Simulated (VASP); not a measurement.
Input of a VASP 6.6.1 run:

File INCAR:

```
SYSTEM = Ba
  PREC = Accurate
  ENCUT = 600
  EDIFF = 1E-6
  ISMEAR = 0
  SIGMA = 0.1
  LREAL = .FALSE.
  LASPH = .TRUE.
  NELM = 60
  ALGO = Normal
  ISIF = 3
  LWAVE = .FALSE.
  LCHARG = .FALSE.
  GGA = PE
  IBRION = 2
  NSW = 90
  EDIFFG = -0.04
```

Contents of KPOINTS:

```
regular mesh
0
G
  3 3 4
  0 0 0
```

Contents of POSCAR:

```
Ba
1.0
    6.6248494773      0.0000000000      0.0000000000
   -3.3124247386      5.7372879436      0.0000000000
    0.0000000000      0.0000000000      6.7466445568
Ba
4
Direct
    0.0000000000      0.0000000000      0.2500000000
    0.0000000000      0.0000000000      0.7500000000
    0.3333333333      0.6666666667      0.7500000000
    0.6666666667      0.3333333333      0.2500000000
```

Potentials or basis: VASP PAW PBE potentials, release 64 (Ba_sv).

Launch:

```sh
$ cat potpaw_PBE.64/Ba_sv/POTCAR > POTCAR
$ mpirun -np 1 vasp_std > vasp.out
```

Question: Estimate the relaxed cell.

Answer: a = 6.737 Å, b = 6.737 Å, c = 6.757 Å, α = 90.00°, β = 90.00°, γ = 120.00°.

Question: What does it give for the band gap on the k mesh?

Answer: Zero (bands 20 and 21 overlap by 0.78 eV).

Question: What does it give for the space group after relaxing (to 0.1 Å)?

Answer: P6_3/mmc (No. 194).

Question: Estimate the relaxed volume.

Answer: 66.39 Å³/atom.

Final structure:
```
Ba
1.0
     6.73662    0.00000    0.00000
    -3.36831    5.83409    0.00000
     0.00000    0.00000    6.75738
Ba
4
Cartesian
  0.0000 0.0000 1.6893
  0.0000 0.0000 5.0680
  0.0000 3.8894 5.0680
  3.3683 1.9447 1.6893
```

Caveat: the k points lie up to 0.36 Å⁻¹ apart in the final cell, too coarse for converged energies and pressures of a metal; spin-orbit coupling is left out, which moves the levels of the heavy elements.

Run time: the PBE cell relaxation behind this (4 atoms in its input) needed 5 min on one MPI rank of Intel Xeon 8259CL. The host was shared with other jobs.
